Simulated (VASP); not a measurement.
Runs of VASP 6.6.1 on C. The structure is that of space group Fmmm (No. 69), or close to it. The cells are those of the table. 

```csv
cell,pressure (GPa),largest force (eV/Å)
"a = 4.005, b = 3.560, c = 2.513 Å, angles 80.5, 61.3, 38.2°, 2 atoms",(b),0.38
"a = 4.001, b = 3.454, c = 2.617 Å, angles 81.2, 58.6, 40.3°, 2 atoms",(a),0.31
"a = 4.012, b = 3.615, c = 2.465 Å, angles 80.2, 62.6, 37.2°, 2 atoms",0.5,-
"a = 4.159, b = 3.697, c = 2.609 Å, angles 80.5, 61.3, 38.2°, 2 atoms",-29.9,0.01
"a = 4.211, b = 3.928, c = 2.427 Å, angles 79.1, 66.4, 34.5°, 2 atoms",-6.4,1.66
```

Alike in all rows: task single point; level PBE+D3(BJ); potentials or basis VASP PAW PBE potentials, release 64 (C); no spin polarisation; k mesh 18 × 18 × 18; cutoff (eV) 520; smearing gaussian 0.03 eV.

Problem. Fill in the values left out.

Solution. (a) -12.9; (b) -5.2.

Caveats: the stress differs along the axes, from -28 to 12 GPa (at least some runs); the stress differs along the axes, from -78 to 37 GPa (at least some runs); the stress differs along the axes, from -61 to -0 GPa (at least some runs); the stress differs along the axes, from -61 to 44 GPa (at least some runs); forces of over 1 eV/Å act on the atoms, so gaps and moduli don't describe the material at rest (at least some runs).

Time and hardware: 5 timed runs behind this (PBE+D3(BJ) single point; inputs of 2 atoms) took 61 s to 4.4 min of wall time each (median 3.3 min), on one MPI rank of Intel Xeon 6975P-C (Granite Rapids) or Intel Xeon Platinum 8259CL (Skylake/Cascade Lake). Launch command: `mpirun -np 1 vasp_std > vasp.out`. The hosts were shared, so the times are rough.
